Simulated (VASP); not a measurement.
A run of VASP 6.6.1 is set up as follows.

The input INCAR:

```
PREC     = Accurate       # precision mode
ENCUT    = 600            # plane-wave cutoff, eV
EDIFF    = 1E-6           # SCF threshold, eV
ISMEAR   = 0              # smearing method
SIGMA    = 0.1            # smearing width, eV
LREAL    = F              # projectors in reciprocal space
LASPH    = T              # aspherical terms in the spheres
NELM     = 120            # most SCF steps
ALGO     = Normal         # electronic algorithm
ISIF     = 2              # what is computed and relaxed
LWAVE    = F              # write WAVECAR
LCHARG   = T              # write CHGCAR
GGA      = CA             # functional
LELF     = T              # ELF
LVHAR    = T            
NBANDS   = 63             # bands
GGA_COMPAT= F
```

The input KPOINTS:

```
regular mesh
0
Gamma
  3 3 3
```

POSCAR

```
SiO2
1.0
    6.2458945477      3.6060688985      2.3708512724
   -6.2458945477      3.6060688985      2.3708512724
    0.0000000000     -7.2121377969      2.3708512724
Si O
6 12
Direct
    0.2143806700      0.7297475400      0.9429976900
    0.7297475400      0.9429976900      0.2143806700
    0.7856193300      0.2702524600      0.0570023100
    0.2702524600      0.0570023100      0.7856193300
    0.9429976900      0.2143806700      0.7297475400
    0.0570023100      0.7856193300      0.2702524600
    0.5369346000      0.2227073900      0.9700249600
    0.8342090300      0.1565717000      0.1961093700
    0.0299750400      0.4630654000      0.7772926100
    0.4630654000      0.7772926100      0.0299750400
    0.8038906300      0.1657909700      0.8434283000
    0.8434283000      0.8038906300      0.1657909700
    0.1565717000      0.1961093700      0.8342090300
    0.1657909700      0.8434283000      0.8038906300
    0.1961093700      0.8342090300      0.1565717000
    0.7772926100      0.0299750400      0.4630654000
    0.2227073900      0.9700249600      0.5369346000
    0.9700249600      0.5369346000      0.2227073900
```

Potentials or basis: VASP PAW LDA potentials, release 64 (Si, O).

Run with:

```bash
$ cat potpaw_LDA.64/Si/POTCAR potpaw_LDA.64/O/POTCAR > POTCAR
$ mpirun -np 1 vasp_std > vasp.out
```

(1) Estimate the pressure.

(2) Estimate the largest force.

(3) Predict the band gap on the k mesh.

Answers

(1) -1.0 GPa.

(2) 0.066 eV/Å.

(3) 5.67 eV, indirect (least direct gap 5.78 eV).

Timing: the LDA single point behind this (18 atoms in its input) took 8.9 min of wall time on one MPI rank of AMD EPYC 7R13. The host was shared, so the time is rough.
